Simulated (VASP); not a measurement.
Set up this calculation in VASP 6.6.1, as the native input.

```yaml
Task: single point
Functional: r2SCAN
Potentials_or_basis: VASP PAW PBE potentials, release 64 (S, Mo_sv)
Cutoff: 440 eV
k_mesh: 12 × 12 × 1
Occupations: gaussian, width 0.04 eV
Spin: no spin polarisation
Dipole_correction: yes
Further_INCAR_settings: ALGO = Normal; EDIFF = 1e-06; NBANDS = 20
```

The system is MoS2, a slab with vacuum.

```xyz
3
Lattice="3.1824 0.0000 0.0000 -1.5912 2.7561 0.0000 0.0000 0.0000 24.6600" Properties=species:S:1:pos:R:3 pbc="T T T"
S     1.5912    0.9187    7.4550
S     1.5912    0.9187   10.5610
Mo    0.0000    1.8374    9.0080
```

One way to write it, as run:

POSCAR

```
MoS2
1.0
    3.1824268291      0.0000000000      0.0000000000
   -1.5912134145      2.7560624797      0.0000000000
    0.0000000000      0.0000000000     24.6600000000
S Mo
2 1
Direct
    0.6666666667      0.3333333333      0.3023129129
    0.6666666667      0.3333333333      0.4282643605
    0.3333333333      0.6666666667      0.3652892693
```

INCAR.step1

```
SYSTEM = MoS2
PREC = Accurate
ENCUT = 440
ISMEAR = 0
SIGMA = 0.04
LREAL = .False.
LASPH = .True.
NELM = 120
LDIPOL = .True.
IDIPOL = 3
DIPOL = 0.5 0.5 0.365
NBANDS = 20
GGA = PE
ALGO = Normal
EDIFF = 1E-5
LWAVE = .True.
LCHARG = .False.
GGA_COMPAT = .False.
NELMDL = -8
```

INCAR.step2

```
SYSTEM = MoS2
PREC = Accurate
ENCUT = 440
EDIFF = 1E-6
ISMEAR = 0
SIGMA = 0.04
LREAL = .False.
LASPH = .True.
NELM = 120
ALGO = Normal
ISIF = 2
LWAVE = .False.
LCHARG = .True.
LDIPOL = .True.
IDIPOL = 3
DIPOL = 0.5 0.5 0.365
METAGGA = R2SCAN
LMIXTAU = .True.
LELF = .True.
LVHAR = .True.
LVACPOTAV = .True.
NBANDS = 20
ISTART = 1
GGA_COMPAT = .False.
```

KPOINTS

```
Automatic mesh
0
Gamma
  12 12 1
  0 0 0
```

Potentials or basis: VASP PAW PBE potentials, release 64 (S, Mo_sv).

Run with:

```console
$ cat potpaw_PBE.64/S/POTCAR potpaw_PBE.64/Mo_sv/POTCAR > POTCAR
$ cp INCAR.step1 INCAR
$ mpirun -np 1 vasp_std > vasp.out
$ cp INCAR.step2 INCAR
$ mpirun -np 1 vasp_std > vasp.out
```

Results of the run:

* Band gap on the k mesh: 1.70 eV (least direct gap 1.78 eV)

It took 13 min on 1 thread of AMD EPYC 7R13, with other jobs on the host, peak memory 0.34 GiB.
